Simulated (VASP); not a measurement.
Here is a VASP 6.6.1 calculation.

Contents of INCAR:

```
ALGO     = Normal         # electronic algorithm
EDIFF    = 1E-6           # SCF threshold, eV
ENCUT    = 600            # plane-wave cutoff, eV
GGA      = PE             # functional
GGA_COMPAT= False        
ISIF     = 2              # what is computed and relaxed
ISMEAR   = 0              # smearing method
LASPH    = True           # aspherical terms in the spheres
LCHARG   = False          # write CHGCAR
LREAL    = False          # projectors in reciprocal space
LWAVE    = False          # write WAVECAR
NBANDS   = 20             # bands
NELM     = 120            # most SCF steps
PREC     = Accurate       # precision mode
SIGMA    = 0.1            # smearing width, eV
```

File KPOINTS:

```
k-points
0
Gamma
  6 6 4
```

The input POSCAR:

```
Re2B3
1.0
    3.7742286721      0.0000000000      0.0000000000
   -1.8871143361      3.2685779097      0.0000000000
    0.0000000000      0.0000000000      4.3139525393
Re B
2 3
Direct
    0.3333333333      0.6666666667      0.2250706186
    0.6666666667      0.3333333333      0.7749293814
    0.0000000000      0.0000000000      0.0000000000
    0.3333333333      0.6666666667      0.7209196802
    0.6666666667      0.3333333333      0.2790803198
```

Potentials or basis: VASP PAW PBE potentials, release 64 (Re, B).

The run is started by

```sh
$ cat potpaw_PBE.64/Re/POTCAR potpaw_PBE.64/B/POTCAR > POTCAR
$ mpirun -np 1 vasp_std > vasp.out
```

Estimate the pressure.

1.7 GPa.

Predict the band gap on the k mesh.

zero (an odd number of electrons rules out a gap without spin polarisation).

What does it give for the largest force?

0.016 eV/Å.

Stress tensor (GPa, compression positive):
```
1.59 0.00 0.00
0.00 1.59 0.00
0.00 0.00 1.81
```

Caveat: the k points lie up to 0.36 Å⁻¹ apart, too coarse for converged energies and pressures of a metal; spin-orbit coupling is left out, which moves the levels of the heavy elements; an odd number of electrons without spin polarisation forces a metal; a magnetic or distorted state may lie lower.

Run time: the PBE single point behind this (5 atoms in its input) took 38 s of wall time on one MPI rank of Intel Xeon 8481C. The host was shared with other jobs.
